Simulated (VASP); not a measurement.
Runs of VASP 6.6.1 on EuO (rocksalt type). The structure is that of space group Fm-3m (No. 225), or close to it. The cells are those of the table. 

```csv
task,cell,gap on the mesh (eV),pressure (GPa),moment (μB)
single point,"a = 3.579 Å, angles 60.0°, 2 atoms",none,-0.2,6.94
single point,"a = 3.608 Å, angles 60.0°, 2 atoms",none,-2.5,6.95
single point,"a = 3.518 Å, angles 60.0°, 2 atoms",none,5.4,(a)
single point,"a = 3.548 Å, angles 60.0°, 2 atoms",none,2.3,(b)
relaxation of cell and atoms,"relaxed from a = 3.538 Å, angles 60.0°, 2 atoms",none,0.0,6.94
```

Alike in all rows: level PBE; potentials or basis VASP PAW PBE potentials, release 64 (Eu, O); spin collinear, ferromagnetic start; k mesh 14 × 14 × 14; cutoff (eV) 600; smearing fermi-dirac 0.05 eV.

Task: Estimate the missing entries.

Result: (a) 6.92; (b) 6.93.

Caveats: spin-orbit coupling is left out, which moves the levels of the heavy elements; a cell with one magnetic atom can't hold antiferromagnetic order, which such compounds often take; semilocal functionals describe open f shells poorly, which spoils levels, moments and volumes; the cell stands under pressure (at least some runs).

A k mesh can miss the band edges, and the runs leave out spin-orbit coupling on Eu.

A gap of «none» marks levels without a gap at the run's occupations.

Wall time of the runs with 2 atoms in the input: PBE single point (4 runs), 4.4 to 6.2 min each on one MPI rank of AMD EPYC 9755; PBE cell relaxation, 11 min on one MPI rank of virtual AMD Turin. Launch command: `mpirun -np 1 vasp_std > vasp.out`. Each time covers all that its run computed. The hosts were shared with other jobs, which can slow a run.
